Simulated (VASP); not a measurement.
# Al3As2 (Pn-3m) in VASP: relaxation of cell and atoms with PBE

Aim: the relaxation of cell and atoms of Al3As2 with PBE.

All numbers are computed with VASP 6.6.1; they aren't measurements. Logs are shortened: lines on timing, memory, paths and dates and some standing lists are left out, and cuts for length are marked.

**1. The cell of the first run**

Symmetry: Pn-3m, No. 224, cubic system. Conventional cell: a = 6.153 Å, b = 6.153 Å, c = 6.153 Å, α = 90.00°, β = 90.00°, γ = 90.00°. Al (site symmetry -42m) has 4 As at 2.66 Å and 4 Al at 3.08 Å within 3.5 Å. As (site symmetry -3m) has 6 Al at 2.66 Å within 3.5 Å.

**2. Relaxation of cell and atoms, PBE**

The input, INCAR:

```
SYSTEM = Al3As2
ALGO = Normal ; EDIFF = 1E-7
EDIFFG = -0.01 ; ENCUT = 500
GGA = PE ; GGA_COMPAT = .False.
IBRION = 2 ; ISIF = 3
ISMEAR = 0 ; LASPH = .True.
LCHARG = .False. ; LREAL = .False.
LWAVE = .False. ; NELM = 120
NELMIN = 4 ; NSW = 100
PREC = Accurate ; SIGMA = 0.1
```

The input, KPOINTS:

```
k-points
0
Gamma
  6 6 6
  0 0 0
```

The input, POSCAR:

```
Al3As2
1.0
    6.1528384949      0.0000000000      0.0000000000
    0.0000000000      6.1528384949      0.0000000000
    0.0000000000      0.0000000000      6.1528384949
Al As
6 4
Direct
    0.0000000000      0.5000000000      0.5000000000
    0.0000000000      0.5000000000      0.0000000000
    0.5000000000      0.0000000000      0.5000000000
    0.0000000000      0.0000000000      0.5000000000
    0.5000000000      0.0000000000      0.0000000000
    0.5000000000      0.5000000000      0.0000000000
    0.2500000000      0.2500000000      0.2500000000
    0.2500000000      0.7500000000      0.7500000000
    0.7500000000      0.7500000000      0.2500000000
    0.7500000000      0.2500000000      0.7500000000
```

Potentials or basis: VASP PAW PBE potentials, release 64 (Al, As).

Command:

```bash
> cat potpaw_PBE.64/Al/POTCAR potpaw_PBE.64/As/POTCAR > POTCAR
> mpirun -np 1 vasp_std > vasp.out
```

OUTCAR:

```text
SYSTEM = Al3As2
   EDIFF = 1E-7
   EDIFFG = -0.01
   ENCUT = 500
   GGA = PE
   IBRION = 2
   ISIF = 3
   ISMEAR = 0
   LASPH = .True.
   LREAL = .False.
   NELM = 120
   NELMIN = 4
   NSW = 100
   PREC = Accurate

 ion  position               nearest neighbor table
   1  0.000  0.500  0.500-   7 2.66   8 2.66   9 2.66  10 2.66   2 3.08   4 3.08   2 3.08   4 3.08

   2  0.000  0.500  0.000-   7 2.66   8 2.66   9 2.66  10 2.66   1 3.08   6 3.08   1 3.08   6 3.08

   3  0.500  0.000  0.500-   7 2.66   8 2.66   9 2.66  10 2.66   4 3.08   5 3.08   5 3.08   4 3.08
[... 7 lines left out ...]
   7  0.250  0.250  0.250-   1 2.66   2 2.66   3 2.66   4 2.66   5 2.66   6 2.66
   8  0.250  0.750  0.750-   1 2.66   2 2.66   3 2.66   4 2.66   5 2.66   6 2.66
   9  0.750  0.750  0.250-   1 2.66   2 2.66   3 2.66   4 2.66   5 2.66   6 2.66
  10  0.750  0.250  0.750-   1 2.66   2 2.66   3 2.66   4 2.66   5 2.66   6 2.66

  LATTYP: Found a simple cubic cell.
 ALAT       =     6.1528384949

  Lattice vectors:

 A1 = (   6.1528384949,   0.0000000000,   0.0000000000)
 A2 = (   0.0000000000,   6.1528384949,   0.0000000000)
 A3 = (   0.0000000000,   0.0000000000,   6.1528384949)

Analysis of symmetry for initial positions (statically):
=====================================================================
 Subroutine PRICEL returns:
 Original cell was already a primitive cell.

 Routine SETGRP: Setting up the symmetry group for a
 simple cubic supercell.

 Subroutine GETGRP returns: Found 48 space group operations
 (whereof 24 operations were pure point group operations)
 out of a pool of 48 trial point group operations.

The static configuration has the point symmetry T_d .
 The point group associated with its full space group is O_h .

Analysis of symmetry for dynamics (positions and initial velocities):
=====================================================================
 Subroutine PRICEL returns:
 Original cell was already a primitive cell.

 Routine SETGRP: Setting up the symmetry group for a
 simple cubic supercell.

 Subroutine GETGRP returns: Found 48 space group operations
 (whereof 24 operations were pure point group operations)
 out of a pool of 48 trial point group operations.

The dynamic configuration has the point symmetry T_d .
 The point group associated with its full space group is O_h .

 Subroutine INISYM returns: Found 48 space group operations
 (whereof 24 operations are pure point group operations),
 and found     1 'primitive' translations

----------------------------------------------------------------------------------------

                                     Primitive cell

  volume of cell :     232.9306

  direct lattice vectors                    reciprocal lattice vectors
     6.152838495  0.000000000  0.000000000     0.162526613  0.000000000  0.000000000
     0.000000000  6.152838495  0.000000000     0.000000000  0.162526613  0.000000000
     0.000000000  0.000000000  6.152838495     0.000000000  0.000000000  0.162526613

  length of vectors
     6.152838495  6.152838495  6.152838495     0.162526613  0.162526613  0.162526613

  position of ions in fractional coordinates (direct lattice)
     0.000000000  0.500000000  0.500000000
     0.000000000  0.500000000  0.000000000
     0.500000000  0.000000000  0.500000000
     0.000000000  0.000000000  0.500000000
     0.500000000  0.000000000  0.000000000
     0.500000000  0.500000000  0.000000000
[... 101 lines left out ...]
   IALGO  =     38    algorithm
   IMIX   =      4    mixing-type and parameters
     AMIX     =   0.40;   BMIX     =  1.00
     AMIX_MAG =   1.60;   BMIX_MAG =  1.00
  volume/ion in A,a.u.               =      23.29       157.19
  Fermi-wavevector in a.u.,A,eV,Ry     =   0.894528  1.690412 10.887110  0.800180
  Thomas-Fermi vector in A             =   2.016744
   LORBIT       =      0    0 simple, 1 ext, 2 COOP (PROOUT), +10 PAW based schemes
   GGA     = PE    functional components
   LHFCALC =     F    Hartree Fock is set to
   AEXX    =    0.0000 exact exchange contribution
   IVDW    =     0    specifies the selected vdW correction
   LEPSILON=     F    determine dielectric tensor
   LRPA    =     F    only Hartree local field effects (RPA)
 conjugate gradient relaxation of ions
 non-spin polarized calculation
 Gauss-broadening in eV      SIGMA  =   0.10
  energy-cutoff  :      500.00
  volume of cell :      232.93
 maximum number of plane-waves:      5932
 NGX is ok and might be reduce to    48
   NGX = 23   NGY = 23   NGZ = 23

--------------------------------------- Ionic step        1  -------------------------------------------

 number of electron      38.0000001 magnetization

 Free energy of the ion-electron system (eV)
  ---------------------------------------------------
  ext. energy  EPLUGINS =         0.00000000
  ---------------------------------------------------
  free energy    TOTEN  =       -40.26456754 eV

  energy without entropy =      -40.25127758  energy(sigma->0) =      -40.25792256

------------------------ aborting loop because EDIFF is reached ----------------------------------------

  FORCE on cell =-STRESS in cart. coord.  units (eV):
  Direction    XX          YY          ZZ          XY          YZ          ZX
  --------------------------------------------------------------------------------------
  -------------------------------------------------------------------------------------
  Total       -0.4643745     -0.4643745     -0.4643745      0.0000000      0.0000000     -0.0000000
  in kB       -3.1941284     -3.1941284     -3.1941284      0.0000000      0.0000000     -0.0000000
  external PRESSURE =      -3.1941284 kB  Pullay stress =       0.0000000 kB

 VOLUME and BASIS-vectors are now :
 -----------------------------------------------------------------------------
  energy-cutoff  :      500.00
  volume of cell :      232.93
      direct lattice vectors                 reciprocal lattice vectors
     6.152838495  0.000000000  0.000000000     0.162526613  0.000000000  0.000000000
     0.000000000  6.152838495  0.000000000     0.000000000  0.162526613  0.000000000
     0.000000000  0.000000000  6.152838495     0.000000000  0.000000000  0.162526613

 POSITION                                       TOTAL-FORCE (eV/Angst)
 -----------------------------------------------------------------------------------
      0.00000      3.07642      3.07642         0.000000      0.000000      0.000000
      0.00000      3.07642      0.00000        -0.000000     -0.000000     -0.000000
      3.07642      0.00000      3.07642         0.000000     -0.000000      0.000000
      0.00000      0.00000      3.07642         0.000000     -0.000000      0.000000
      3.07642      0.00000      0.00000         0.000000     -0.000000     -0.000000
      3.07642      3.07642      0.00000         0.000000      0.000000      0.000000
      1.53821      1.53821      1.53821        -0.000000      0.000000      0.000000
      1.53821      4.61463      4.61463         0.000000      0.000000      0.000000
      4.61463      4.61463      1.53821         0.000000     -0.000000     -0.000000
      4.61463      1.53821      4.61463        -0.000000     -0.000000     -0.000000
 -----------------------------------------------------------------------------------
    total drift:                                0.000000     -0.000000      0.000000

  FREE ENERGIE OF THE ION-ELECTRON SYSTEM (eV)
  ---------------------------------------------------
  free  energy   TOTEN  =       -40.2645675353 eV

  energy  without entropy=      -40.2512775837  energy(sigma->0) =      -40.25792256

--------------------------------------- Ionic step        2  -------------------------------------------

 number of electron      38.0000003 magnetization

 Free energy of the ion-electron system (eV)
  ---------------------------------------------------
  ext. energy  EPLUGINS =         0.00000000
  ---------------------------------------------------
  free energy    TOTEN  =       -40.26608129 eV

  energy without entropy =      -40.25299374  energy(sigma->0) =      -40.25953751

 E-fermi :   4.7348     XC(G=0):  -8.9971

 val. band max:        4.6609647178   @ k =   0.3333   0.1667   0.0000
 cond. band min:       4.7561272171   @ k =   0.3333   0.3333   0.0000
 fundamental gap:      0.0951624993
 Fermi energy:         4.7347586630

 k-point     1 :       0.0000    0.0000    0.0000
  band No.  band energies     occupation
      1      -7.9086      2.00000
      2      -6.3796      2.00000
      3      -6.3796      2.00000
      4      -6.3796      2.00000
      5      -2.7920      2.00000
      6      -2.7920      2.00000
[... 549 lines left out ...]
     24       6.4022      0.00000
     25       7.7352      0.00000

------------------------ aborting loop because EDIFF is reached ----------------------------------------

  FORCE on cell =-STRESS in cart. coord.  units (eV):
  Direction    XX          YY          ZZ          XY          YZ          ZX
  --------------------------------------------------------------------------------------
  -------------------------------------------------------------------------------------
  Total        0.0205608      0.0205608      0.0205608      0.0000000      0.0000000     -0.0000000
  in kB        0.1423789      0.1423789      0.1423789      0.0000000      0.0000000     -0.0000000
  external PRESSURE =       0.1423789 kB  Pullay stress =       0.0000000 kB

 VOLUME and BASIS-vectors are now :
 -----------------------------------------------------------------------------
  energy-cutoff  :      500.00
  volume of cell :      231.37
      direct lattice vectors                 reciprocal lattice vectors
     6.139054502  0.000000000 -0.000000000     0.162891533 -0.000000000 -0.000000000
     0.000000000  6.139054502 -0.000000000    -0.000000000  0.162891533 -0.000000000
     0.000000000  0.000000000  6.139054502     0.000000000  0.000000000  0.162891533

 POSITION                                       TOTAL-FORCE (eV/Angst)
 -----------------------------------------------------------------------------------
      0.00000      3.06953      3.06953        -0.000000      0.000000     -0.000000
      6.13905      3.06953      6.13905        -0.000000      0.000000     -0.000000
      3.06953      6.13905      3.06953        -0.000000      0.000000     -0.000000
      0.00000      6.13905      3.06953        -0.000000      0.000000     -0.000000
      3.06953      6.13905      6.13905        -0.000000      0.000000      0.000000
      3.06953      3.06953     -0.00000        -0.000000      0.000000     -0.000000
      1.53476      1.53476      1.53476         0.000000     -0.000000     -0.000000
      1.53476      4.60429      4.60429         0.000000     -0.000000      0.000000
      4.60429      4.60429      1.53476         0.000000      0.000000     -0.000000
      4.60429      1.53476      4.60429         0.000000      0.000000     -0.000000
 -----------------------------------------------------------------------------------
    total drift:                                0.000000     -0.000000      0.000000

  FREE ENERGIE OF THE ION-ELECTRON SYSTEM (eV)
  ---------------------------------------------------
  free  energy   TOTEN  =       -40.2660812869 eV

  energy  without entropy=      -40.2529937385  energy(sigma->0) =      -40.25953751

 reached required accuracy - stopping structural energy minimisation
```

Run time: 3.8 min. Hardware: 1 thread of Oxide Virtual Turin-like, shared host; peak memory 0.34 GiB.

What came out:

```
Free energy                           : -40.2661 eV
Relaxed volume                        : 23.14 Å³/atom
Relaxed cell                          : a = 6.139 Å, b = 6.139 Å, c = 6.139 Å, α = 90.00°, β = 90.00°, γ = 90.00°
Space group after relaxing (to 0.1 Å) : Pn-3m (No. 224)
Energy gained by relaxing             : 0.2 meV/atom
Ionic steps                           : 2
Pressure after relaxing               : 0.0 GPa
Band gap on the k mesh                : zero (bands 19 and 20 overlap by 1.63 eV)
```

The path:
```csv
step,energy change (eV),largest force (eV/Å),pressure (GPa),volume (Å³)
1,0.0000,0.0000,-0.32,232.93
2,-0.0015,0.0000,0.01,231.37
```

Final structure:
```yaml
crystal:
  lattice:
    - [6.13905, 0.00000, 0.00000]
    - [0.00000, 6.13905, 0.00000]
    - [0.00000, 0.00000, 6.13905]
  atoms:
    - { symbol: Al, position: [0.00000, 0.50000, 0.50000] }
    - { symbol: Al, position: [0.00000, 0.50000, 0.00000] }
    - { symbol: Al, position: [0.50000, 0.00000, 0.50000] }
    - { symbol: Al, position: [0.00000, 0.00000, 0.50000] }
    - { symbol: Al, position: [0.50000, 0.00000, 0.00000] }
    - { symbol: Al, position: [0.50000, 0.50000, 0.00000] }
    - { symbol: As, position: [0.25000, 0.25000, 0.25000] }
    - { symbol: As, position: [0.25000, 0.75000, 0.75000] }
    - { symbol: As, position: [0.75000, 0.75000, 0.25000] }
    - { symbol: As, position: [0.75000, 0.25000, 0.75000] }
```

Levels at points of the mesh, in eV from the Fermi level:
```tsv
k point	band 16	band 17	band 18	band 19	band 20	band 21	band 22	band 23
(0.00, 0.00, 0.00)	-2.11	-1.40	-1.40	-1.40	-0.92	-0.92	-0.92	1.68
(0.50, 0.00, 0.00)	-2.14	-0.71	-0.71	0.71	0.71	1.00	1.00	1.93
(0.50, 0.50, 0.00)	-1.80	-0.77	-0.77	0.67	0.67	1.67	1.67	2.23
(0.50, 0.50, 0.50)	-2.32	-1.41	-1.41	-1.41	0.54	0.54	0.54	1.67
```

The gap in the log of VASP goes by the Fermi energy; the results here count the filled bands.